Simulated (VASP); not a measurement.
Write the native input for VASP 6.6.1 that does the following.

```
Task                    : density of states
Functional              : PBE
Potentials or basis     : VASP PAW PBE potentials, release 64 (Ga_d)
Cutoff                  : 520 eV
k mesh                  : 24 × 24 × 1
Occupations             : gaussian, width 0.1 eV
Spin                    : no spin polarisation
Dipole correction       : yes
k mesh for the DOS      : 36 × 36 × 1
Occupations for the DOS : tetrahedron
Further INCAR settings  : ALGO = Normal; EDIFF = 1e-06
```

The system is Ga, a sheet with vacuum.

```xyz
2
Lattice="2.8148 0.0000 0.0000 -1.4074 2.4377 0.0000 0.0000 0.0000 29.1724" Properties=species:S:1:pos:R:3 pbc="T T T"
Ga    0.0000    0.0000    9.8550
Ga    0.0000    0.0000    7.1450
```

The input as run:

POSCAR

```
Ga
1.0
    2.8147868138      0.0000002816      0.0000000000
   -1.4073936508      2.4376767462      0.0000000000
    0.0000000000      0.0000000000     29.1724358800
Ga
2
Direct
    0.0000000000      0.0000000000      0.3378198591
    0.0000000000      0.0000000000      0.2449220165
```

INCAR.step1

```
PREC = Accurate
ENCUT = 520
EDIFF = 1E-6
ISMEAR = 0
SIGMA = 0.1
LREAL = False
LASPH = True
NELM = 80
ALGO = Normal
ISIF = 2
LWAVE = False
LCHARG = True
LDIPOL = True
IDIPOL = 3
DIPOL = 0.5 0.5 0.291
GGA = PE
NBANDS = 20
```

KPOINTS.step1

```
regular mesh
0
Gamma
  24 24 1
```

INCAR.step2

```
PREC = Accurate
ENCUT = 520
EDIFF = 1E-6
ISMEAR = -5
SIGMA = 0.1
LREAL = False
LASPH = True
NELM = 80
ALGO = Normal
ISIF = 2
LWAVE = False
LCHARG = False
LDIPOL = True
IDIPOL = 3
DIPOL = 0.5 0.5 0.291
GGA = PE
LORBIT = 11
NEDOS = 2001
ICHARG = 11
```

KPOINTS.step2

```
regular mesh
0
Gamma
  36 36 1
```

Potentials or basis: VASP PAW PBE potentials, release 64 (Ga_d).

Command:

```console
$ cat potpaw_PBE.64/Ga_d/POTCAR > POTCAR
$ cp INCAR.step1 INCAR
$ cp KPOINTS.step1 KPOINTS
$ mpirun -np 1 vasp_std > vasp.out
$ cp INCAR.step2 INCAR
$ cp KPOINTS.step2 KPOINTS
$ mpirun -np 1 vasp_std > vasp.out
```

It gave:

| Property | Result |
| --- | --- |
| Valence electrons inside the program's atomic spheres | Ga 11.54 |

Wall time 16 min on 1 thread of AMD EPYC 7R13, on a shared host, peak memory 0.55 GiB.
